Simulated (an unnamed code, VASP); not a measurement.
# Te2Mo in VASP and in the unnamed code

Contents of POSCAR:

```
Te2Mo
1.0
    3.5067098340      0.0000000000      0.0000000000
   -1.7533549170      3.0368998000      0.0000000000
    0.0000000000      0.0000000000     14.0349052466
Mo Te
2 4
Direct
    0.3333333333      0.6666666667      0.2500000000
    0.6666666667      0.3333333333      0.7500000000
    0.6666666667      0.3333333333      0.3785827668
    0.6666666667      0.3333333333      0.1214172332
    0.3333333333      0.6666666667      0.8785827668
    0.3333333333      0.6666666667      0.6214172332
```

The input INCAR.step1:

```
  ALGO = Normal
  EDIFF = 1E-4
  ENCUT = 520
  GGA = PE
  ISMEAR = 0
  LASPH = True
  LCHARG = False
  LREAL = False
  LWAVE = True
  NBANDS = 35
  NELM = 80
  PREC = Accurate
  SIGMA = 0.01
```

INCAR.step2

```
  ALGO = Normal
  EDIFF = 1E-6
  ENCUT = 520
  ISIF = 2
  ISMEAR = 0
  ISTART = 1
  LASPH = True
  LCHARG = True
  LELF = True
  LMIXTAU = True
  LREAL = False
  LVHAR = True
  LWAVE = False
  METAGGA = R2SCAN
  NBANDS = 35
  NELM = 80
  PREC = Accurate
  SIGMA = 0.01
```

File KPOINTS:

```
k-points
0
Gamma
  12 12 2
```

Input for the unnamed code:

```yaml
crystal:
  lattice:
    - [3.506709834, 0.0, 0.0]
    - [-1.753354917, 3.0368998, 0.0]
    - [0.0, 0.0, 14.0349052466]
  atoms:
    - { symbol: Mo, position: [0.3333333333, 0.6666666667, 0.25] }
    - { symbol: Mo, position: [0.6666666667, 0.3333333333, 0.75] }
    - { symbol: Te, position: [0.6666666667, 0.3333333333, 0.3785827668] }
    - { symbol: Te, position: [0.6666666667, 0.3333333333, 0.1214172332] }
    - { symbol: Te, position: [0.3333333333, 0.6666666667, 0.8785827668] }
    - { symbol: Te, position: [0.3333333333, 0.6666666667, 0.6214172332] }
kpoints:
  mp_grid: { grid: [12, 12, 2] }
  band_path:
    path:
      - [0.0, 0.0, 0.0]
      - [0.5, 0.0, 0.0]
      - [0.3333333333, 0.3333333333, 0.0]
      - [0.0, 0.0, 0.5]
      - [0.5, 0.0, 0.5]
      - [0.3333333333, 0.3333333333, 0.5]
      - [0.197917, 0.195313, 0.0]
    npoints: 1
hamiltonian:
  xc: r2scan
scf:
  occupations: { method: fixed }
  n_extra_bands: 5
output:
  forces: true
  stress: true
  eigenvalues: true
```

Change from the starting cell: hydrostatic strain -1.0%.

Alike in both runs: task single point; functional r2SCAN; k mesh 12 × 12 × 2; no spin polarisation.

|  | VASP | unnamed code |
| --- | --- | --- |
| version | VASP 6.6.1 | unnamed code |
| potentials or method | VASP PAW PBE potentials, release 64 (Mo_sv, Te) | plane waves, PAW |
| plane-wave cutoff (eV) | 520 | 500 |
| occupations | gaussian, width 0.01 eV | fixed |
| valence electrons in the cell | 52 | 92 |

```csv
,VASP,unnamed code,unnamed code less VASP
gap on the k mesh at the Fermi level (eV),0.90,0.91,+0.006
pressure (GPa),2.8,2.7,-0.12
"traceless stress, the component that is largest in VASP (GPa)",-0.71,-0.78,-0.063
rms of the force components (eV/Å),0.004,0.016,+0.0124
```

VASP's potentials were made for PBE, not for r2SCAN. Atom by atom the forces differ by 0.012 eV/Å (rms over components). VASP's potentials hold 52 valence electrons a cell and the unnamed code's 92, so a difference there can come from the potentials and not from the codes.

Spin-orbit coupling is off throughout.

Cost of the runs:

|  | VASP | unnamed code |
| --- | --- | --- |
| wall time | not given | 13 s |
| run on | 1 core | 2 threads |
| processor | AMD EPYC 9R45 (Zen 5) | AMD EPYC 7R13 (Zen 3) |
| launch command | `mpirun -np 1 vasp_std > vasp.out` | `dft run input.yaml --threads 2 --pin off --max-ram 29491MiB --backend cpu --events-out ev --progress --plain --runs-dir out` |

Each run was timed once on a host shared with other jobs, which can slow it. A time includes anything else that the run computed. The unnamed code was a development build.
